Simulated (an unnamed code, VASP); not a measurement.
# Be3B2 in VASP and in the unnamed code

The input INCAR:

```
SYSTEM = Be3B2
PREC = Accurate ; ENCUT = 600
EDIFF = 1E-6 ; ISMEAR = 0
SIGMA = 0.1 ; LREAL = .FALSE.
LASPH = .TRUE. ; NELM = 120
ALGO = Normal ; ISIF = 2
LWAVE = .FALSE. ; LCHARG = .FALSE.
GGA = PE ; NBANDS = 14
GGA_COMPAT = .FALSE.
```

File KPOINTS:

```
Automatic mesh
0
G
  12 12 10
  0 0 0
```

The input POSCAR:

```
Be3B2
1.0
    3.2476095868      0.0000000000      0.0000000000
   -1.6238047934      2.8125124037      0.0000000000
    0.0000000000      0.0000000000      4.0667485918
Be B
3 2
Direct
    0.0000000000      0.0000000000      0.0000000000
    0.3333333333      0.6666666667      0.6524814734
    0.6666666667      0.3333333333      0.3475185266
    0.3333333333      0.6666666667      0.1764506370
    0.6666666667      0.3333333333      0.8235493630
```

Input for the unnamed code:

```yaml
crystal:
  lattice:
    - [3.2476095868, 0.0, 0.0]
    - [-1.6238047934, 2.8125124037, 0.0]
    - [0.0, 0.0, 4.0667485918]
  atoms:
    - { symbol: Be, position: [0.0, 0.0, 0.0] }
    - { symbol: Be, position: [0.3333333333, 0.6666666667, 0.6524814734] }
    - { symbol: Be, position: [0.6666666667, 0.3333333333, 0.3475185266] }
    - { symbol: B, position: [0.3333333333, 0.6666666667, 0.176450637] }
    - { symbol: B, position: [0.6666666667, 0.3333333333, 0.823549363] }
basis:
  ecutwfc: 420
kpoints:
  mp_grid: { grid: [12, 12, 10] }
hamiltonian:
  xc: pbe
scf:
  occupations: { method: gaussian, width: 0.1 }
  lower_state_search: light
output:
  forces: true
  eigenvalues: true
  stress: true
```

Alike in both runs: task single point; functional PBE; k mesh 12 × 12 × 10; occupations gaussian, width 0.1 eV; no spin polarisation.

|  | VASP | unnamed code |
| --- | --- | --- |
| version | VASP 6.6.1 | unnamed code |
| potentials or method | VASP PAW PBE potentials, release 64 (Be, B) | scalar-relativistic, plane waves, PAW |
| plane-wave cutoff (eV) | 600 | 420 |
| valence electrons in the cell | 12 | 12 |

|  | VASP | unnamed code | unnamed code less VASP |
| --- | --- | --- | --- |
| gap on the k mesh at the Fermi level (eV) | none | none | - |
| pressure (GPa) | 0.1 | 0.0 | -0.13 |

A gap of «none» marks a metal or a gap that the smearing closes.

Cost of the runs:

- unnamed code: 4.3 s of wall time on 1 thread of an Arm Neoverse V1, started by `dft run input.yaml --threads 1 --pin off --max-ram 2560MiB --backend cpu --events-out ev --progress --plain --runs-dir out`.

Each run was timed once on a host shared with other jobs, which can slow it. A run may also have computed things that aren't shown. The unnamed code was a development build.
